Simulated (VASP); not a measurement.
# CdF2 (Fm-3m) in VASP: single point with PBE

Aim: the single point of CdF2 with PBE.

All numbers are computed with VASP 6.6.1; they aren't measurements. Logs are shortened: lines on timing, memory, paths and dates and some standing lists are left out, and cuts for length are marked.

### Step 1. The cell of the first run

The structure is cubic, space group Fm-3m (No. 225). The conventional cell has a = 5.388 Å, b = 5.388 Å, c = 5.388 Å, α = 90.00°, β = 90.00°, γ = 90.00°. Within 3.1 Å of Cd (site symmetry m-3m) lie 8 F at 2.33 Å. F (site symmetry -43m) has 4 Cd at 2.33 Å and 6 F at 2.69 Å within 3.1 Å.

### Step 2. Single point, PBE

Input file INCAR:

```
ALGO = Normal ; EDIFF = 1E-6
ENCUT = 600 ; GGA = PE
GGA_COMPAT = False ; ISIF = 2
ISMEAR = 0 ; LASPH = True
LCHARG = False ; LREAL = False
LWAVE = False ; NBANDS = 20
NELM = 120 ; PREC = Accurate
SIGMA = 0.01
```

Input file KPOINTS:

```
k-points
0
Gamma
  8 8 8
```

Input file POSCAR:

```
CdF2
1.0
    0.0000000000      2.6941776810      2.6941776810
    2.6941776810      0.0000000000      2.6941776810
    2.6941776810      2.6941776810      0.0000000000
Cd F
1 2
Direct
    0.0000000000      0.0000000000      0.0000000000
    0.2500000000      0.2500000000      0.2500000000
    0.7500000000      0.7500000000      0.7500000000
```

Potentials or basis: VASP PAW PBE potentials, release 64 (Cd, F).

On the command line:

```
cat potpaw_PBE.64/Cd/POTCAR potpaw_PBE.64/F/POTCAR > POTCAR
mpirun -np 1 vasp_std > vasp.out
```

OUTCAR:

```text
EDIFF = 1E-6
   ENCUT = 600
   GGA = PE
   ISIF = 2
   ISMEAR = 0
   LASPH = True
   LREAL = False
   NELM = 120
   PREC = Accurate

 ion  position               nearest neighbor table
   1  0.000  0.000  0.000-   2 2.33   3 2.33   3 2.33   3 2.33   3 2.33   2 2.33   2 2.33   2 2.33

   2  0.250  0.250  0.250-   1 2.33   1 2.33   1 2.33   1 2.33
   3  0.750  0.750  0.750-   1 2.33   1 2.33   1 2.33   1 2.33

  LATTYP: Found a face centered cubic cell.
 ALAT       =     5.3883553620

  Lattice vectors:

 A1 = (   0.0000000000,   2.6941776810,   2.6941776810)
 A2 = (   2.6941776810,   0.0000000000,   2.6941776810)
 A3 = (   2.6941776810,   2.6941776810,   0.0000000000)

Analysis of symmetry for initial positions (statically):
=====================================================================
 Subroutine PRICEL returns:
 Original cell was already a primitive cell.

 Routine SETGRP: Setting up the symmetry group for a
 face centered cubic supercell.

 Subroutine GETGRP returns: Found 48 space group operations
 (whereof 48 operations were pure point group operations)
 out of a pool of 48 trial point group operations.

The static configuration has the point symmetry O_h .

Analysis of symmetry for dynamics (positions and initial velocities):
=====================================================================
 Subroutine PRICEL returns:
 Original cell was already a primitive cell.

 Routine SETGRP: Setting up the symmetry group for a
 face centered cubic supercell.

 Subroutine GETGRP returns: Found 48 space group operations
 (whereof 48 operations were pure point group operations)
 out of a pool of 48 trial point group operations.

The dynamic configuration has the point symmetry O_h .

 Subroutine INISYM returns: Found 48 space group operations
 (whereof 48 operations are pure point group operations),
 and found     1 'primitive' translations

----------------------------------------------------------------------------------------

                                     Primitive cell

  volume of cell :      39.1119

  direct lattice vectors                    reciprocal lattice vectors
     0.000000000  2.694177681  2.694177681    -0.185585384  0.185585384  0.185585384
     2.694177681  0.000000000  2.694177681     0.185585384 -0.185585384  0.185585384
     2.694177681  2.694177681  0.000000000     0.185585384  0.185585384 -0.185585384

  length of vectors
     3.810142616  3.810142616  3.810142616     0.321443315  0.321443315  0.321443315

  position of ions in fractional coordinates (direct lattice)
     0.000000000  0.000000000  0.000000000
     0.250000000  0.250000000  0.250000000
     0.750000000  0.750000000  0.750000000

  ion indices of the primitive-cell ions
   primitive index   ion index
                 1           1
                 2           2
                 3           3

----------------------------------------------------------------------------------------

 KPOINTS: k-points

Automatic generation of k-mesh.
 Grid dimensions read from file:
 generate k-points for:    8    8    8

 Generating k-lattice:

  Cartesian coordinates                     Fractional coordinates (reciprocal lattice)
    -0.023198173  0.023198173  0.023198173     0.125000000  0.000000000  0.000000000
     0.023198173 -0.023198173  0.023198173     0.000000000  0.125000000  0.000000000
     0.023198173  0.023198173 -0.023198173     0.000000000  0.000000000  0.125000000

  Length of vectors
     0.040180414  0.040180414  0.040180414

  Shift w.r.t. Gamma in fractional coordinates (k-lattice)
     0.000000000  0.000000000  0.000000000

 Subroutine IBZKPT returns following result:
 ===========================================

 Found     29 irreducible k-points:

 Following reciprocal coordinates:
            Coordinates               Weight
  0.000000  0.000000  0.000000      1.000000
  0.125000  0.000000  0.000000      8.000000
  0.250000  0.000000  0.000000      8.000000
  0.375000  0.000000  0.000000      8.000000
  0.500000  0.000000  0.000000      4.000000
  0.125000  0.125000  0.000000      6.000000
[... 16 lines left out ...]
  0.500000  0.250000  0.125000     48.000000
 -0.375000  0.250000  0.125000     24.000000
 [... further k-points ...]
   k-points           NKPTS =     29   k-points in BZ     NKDIM =     29   number of bands    NBANDS=     20
   number of dos      NEDOS =    301   number of ions     NIONS =      3
   total plane-waves  NPLWV =  27000
   dimension x,y,z NGX =    30 NGY =   30 NGZ =   30
   dimension x,y,z NGXF=    60 NGYF=   60 NGZF=   60
   ions per type =               1   2
   NGX,Y,Z   is equivalent  to a cutoff of  13.09, 13.09, 13.09 a.u.
   NGXF,Y,Z  is equivalent  to a cutoff of  26.18, 26.18, 26.18 a.u.
 SYSTEM =  unknown system
   PREC   = accura    normal or accurate (medium, high low for compatibility)
   ISTART =      0    job   : 0-new  1-cont  2-samecut
   ICHARG =      2    charge: 1-file 2-atom 10-const
   ISPIN  =      1    spin polarized calculation?
   LNONCOLLINEAR =      F non collinear calculations
   LSORBIT =      F    spin-orbit coupling
   LASPH  =      T    aspherical Exc in radial PAW
   ENCUT  =  600.0 eV  44.10 Ry    6.64 a.u.   7.61  7.61  7.61*2*pi/ulx,y,z
   NELM   =    120;   NELMIN=  2; NELMDL= -5     # of ELM steps
   EDIFF  = 0.1E-05   stopping-criterion for ELM
   LREAL  =      F    real-space projection
   EDIFFG = 0.1E-04   stopping-criterion for IOM
   NSW    =      0    number of steps for IOM
   IBRION =     -1    ionic relax: 0-MD 1-quasi-New 2-CG
   NFREE  =      0    steps in history (QN), initial steepest desc. (CG)
   ISIF   =      2    stress and relaxation
   ISYM   =      2    0-nonsym 1-usesym 2-fastsym
   POTIM  = 0.5000    time-step for ionic-motion
   TEBEG  =    0.0;   TEEND  =   0.0 temperature during run
   PSTRESS=    0.0 pullay stress
   NELECT =      26.0000    total number of electrons
   NUPDOWN=      -1.0000    fix difference up-down
   EMIN   =  10.00;   EMAX   =-10.00  energy-range for DOS
   EFERMI =   0.00;   METHOD = LEGACY
   ISMEAR =     0;   SIGMA  =   0.01  broadening in eV -4-tet -1-fermi 0-gaus
   EFERMI_NEDOS =   21; number of points for ismear=-14 and -15
   IALGO  =     38    algorithm
   IMIX   =      4    mixing-type and parameters
     AMIX     =   0.40;   BMIX     =  1.00
     AMIX_MAG =   1.60;   BMIX_MAG =  1.00
  volume/ion in A,a.u.               =      13.04        87.98
  Fermi-wavevector in a.u.,A,eV,Ry     =   1.428772  2.699988 27.774804  2.041391
  Thomas-Fermi vector in A             =   2.548798
   LORBIT       =      0    0 simple, 1 ext, 2 COOP (PROOUT), +10 PAW based schemes
   GGA     = PE    functional components
   LHFCALC =     F    Hartree Fock is set to
   AEXX    =    0.0000 exact exchange contribution
   IVDW    =     0    specifies the selected vdW correction
   LEPSILON=     F    determine dielectric tensor
   LRPA    =     F    only Hartree local field effects (RPA)
 non-spin polarized calculation
 Gauss-broadening in eV      SIGMA  =   0.01
  energy-cutoff  :      600.00
  volume of cell :       39.11
 maximum number of plane-waves:      1323
   NGX = 15   NGY = 15   NGZ = 15

 number of electron      25.9999977 magnetization

 Free energy of the ion-electron system (eV)
  ---------------------------------------------------
  ext. energy  EPLUGINS =         0.00000000
  ---------------------------------------------------
  free energy    TOTEN  =       -10.86326013 eV

  energy without entropy =      -10.86326013  energy(sigma->0) =      -10.86326013

 E-fermi :  -1.1656     XC(G=0): -10.4107

 val. band max:       -1.3159696015   @ k =  -0.2500   0.5000   0.2500
 cond. band min:       1.7532438448   @ k =   0.0000   0.0000   0.0000
 fundamental gap:      3.0692134463
 Fermi energy:        -1.1656072663

 k-point     1 :       0.0000    0.0000    0.0000
  band No.  band energies     occupation
      1     -22.1199      2.00000
      2     -21.0152      2.00000
      3      -6.9298      2.00000
      4      -6.9298      2.00000
      5      -6.9298      2.00000
      6      -5.7226      2.00000
[... 12 lines left out ...]
     19      18.5837      0.00000
     20      18.5837      0.00000

 k-point     2 :       0.1250    0.0000    0.0000
  band No.  band energies     occupation
      1     -22.0704      2.00000
      2     -21.0596      2.00000
      3      -6.8708      2.00000
      4      -6.8708      2.00000
      5      -6.7640      2.00000
      6      -5.7405      2.00000
[... 12 lines left out ...]
     19      18.1828      0.00000
     20      18.1828      0.00000

 k-point     3 :       0.2500    0.0000    0.0000
  band No.  band energies     occupation
      1     -21.9356      2.00000
      2     -21.1796      2.00000
      3      -6.7351      2.00000
      4      -6.7351      2.00000
      5      -6.3192      2.00000
      6      -5.7551      2.00000
[... 12 lines left out ...]
     19      17.5157      0.00000
     20      18.2655      0.00000

 k-point     4 :       0.3750    0.0000    0.0000
  band No.  band energies     occupation
      1     -21.7504      2.00000
      2     -21.3469      2.00000
      3      -6.6236      2.00000
      4      -6.6236      2.00000
      5      -5.7625      2.00000
      6      -5.7035      2.00000
[... 12 lines left out ...]
     19      17.0396      0.00000
     20      17.7930      0.00000

 k-point     5 :       0.5000    0.0000    0.0000
  band No.  band energies     occupation
      1     -21.5817      2.00000
      2     -21.5074      2.00000
      3      -6.5900      2.00000
      4      -6.5900      2.00000
      5      -5.6519      2.00000
      6      -5.6519      2.00000
[... 12 lines left out ...]
     19      16.8702      0.00000
     20      17.4438      0.00000
[... 353 lines left out ...]
      6      -5.6071      2.00000
[... 12 lines left out ...]
     19      18.1389      0.00000
     20      20.1254      0.00000

 k-point    22 :       0.3750    0.2500    0.1250
  band No.  band energies     occupation
      1     -21.8416      2.00000
      2     -21.2548      2.00000
      3      -6.5957      2.00000
      4      -6.5550      2.00000
      5      -6.0519      2.00000
      6      -5.9897      2.00000
[... 12 lines left out ...]
     19      18.1587      0.00000
     20      20.5297      0.00000

 k-point    23 :       0.5000    0.2500    0.1250
  band No.  band energies     occupation
      1     -21.6924      2.00000
      2     -21.3839      2.00000
      3      -6.5048      2.00000
      4      -6.4041      2.00000
      5      -5.9549      2.00000
      6      -5.7166      2.00000
[... 12 lines left out ...]
     19      17.6121      0.00000
     20      20.5720      0.00000

 k-point    24 :      -0.3750    0.2500    0.1250
  band No.  band energies     occupation
      1     -21.5522      2.00000
      2     -21.5149      2.00000
      3      -6.4750      2.00000
      4      -6.3653      2.00000
      5      -5.7790      2.00000
      6      -5.7564      2.00000
[... 12 lines left out ...]
     19      17.3989      0.00000
     20      20.9738      0.00000

 [... further k-points ...]

------------------------ aborting loop because EDIFF is reached ----------------------------------------

  FORCE on cell =-STRESS in cart. coord.  units (eV):
  Direction    XX          YY          ZZ          XY          YZ          ZX
  --------------------------------------------------------------------------------------
  -------------------------------------------------------------------------------------
  Total        1.4655011      1.4655011      1.4655011      0.0000000      0.0000000     -0.0000000
  in kB       60.0327220     60.0327220     60.0327220      0.0000000      0.0000000     -0.0000000
  external PRESSURE =      60.0327220 kB  Pullay stress =       0.0000000 kB

 VOLUME and BASIS-vectors are now :
 -----------------------------------------------------------------------------
  energy-cutoff  :      600.00
  volume of cell :       39.11
      direct lattice vectors                 reciprocal lattice vectors
     0.000000000  2.694177681  2.694177681    -0.185585384  0.185585384  0.185585384
     2.694177681  0.000000000  2.694177681     0.185585384 -0.185585384  0.185585384
     2.694177681  2.694177681  0.000000000     0.185585384  0.185585384 -0.185585384

 POSITION                                       TOTAL-FORCE (eV/Angst)
 -----------------------------------------------------------------------------------
      0.00000      0.00000      0.00000        -0.000000     -0.000000      0.000000
      1.34709      1.34709      1.34709         0.000000      0.000000     -0.000000
      4.04127      4.04127      4.04127        -0.000000     -0.000000      0.000000
 -----------------------------------------------------------------------------------
    total drift:                                0.000000     -0.000000      0.000000

  FREE ENERGIE OF THE ION-ELECTRON SYSTEM (eV)
  ---------------------------------------------------
  free  energy   TOTEN  =       -10.8632601333 eV

  energy  without entropy=      -10.8632601333  energy(sigma->0) =      -10.86326013
```

Wall time 28 s (1 thread of Intel Xeon 8481C, shared host); peak memory 0.18 GiB.

What came out:

```yaml
Free_energy: -10.8633 eV
Pressure: 6.0 GPa
Band_gap_on_the_k_mesh: 3.07 eV (least direct gap 3.57 eV)
```

Caveat: the cell stands under pressure. A k mesh can miss the band edges.
